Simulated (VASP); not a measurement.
Input of a VASP 6.6.1 run:

Contents of INCAR:

```
SYSTEM = ZrS
  PREC = Accurate
  ENCUT = 520
  EDIFF = 1E-6
  ISMEAR = 0
  SIGMA = 0.15
  LREAL = .FALSE.
  LASPH = .TRUE.
  NELM = 60
  ALGO = Fast
  ISIF = 2
  LWAVE = .FALSE.
  LCHARG = .TRUE.
  GGA = PS
  LELF = .TRUE.
  LVHAR = .TRUE.
  NBANDS = 16
```

The input KPOINTS:

```
regular mesh
0
G
  16 16 16
  0 0 0
```

The input POSCAR:

```
ZrS
1.0
    0.0000000000      2.6184375000      2.6250000000
    2.6315625000      0.0000000000      2.6250000000
    2.6315625000      2.6184375000      0.0000000000
Zr S
1 1
Direct
    0.0000000000      0.0000000000      0.0000000000
    0.5000000000      0.5000000000      0.5000000000
```

Potentials or basis: VASP PAW PBE potentials, release 64 (Zr_sv, S).

Command:

```bash
$ cat potpaw_PBE.64/Zr_sv/POTCAR potpaw_PBE.64/S/POTCAR > POTCAR
$ mpirun -np 1 vasp_std > vasp.out
```

(1) Predict the pressure.

(2) What does it give for the band gap on the k mesh?

Answers

(1) -6.3 GPa.

(2) zero (bands 9 and 10 overlap by 2.82 eV).

Caveat: the cell differs from its parent crystal (strain +0.0025 x Voigt [1, -1, 0, 0, 0, 0]); the cell stands under tension; the PAW data sets were made with another functional, which shifts forces and pressure a little.

The PBEsol single point behind this (2 atoms in its input) took 10 min of wall time on one MPI rank of virtual AMD Turin. The host was shared with other jobs.
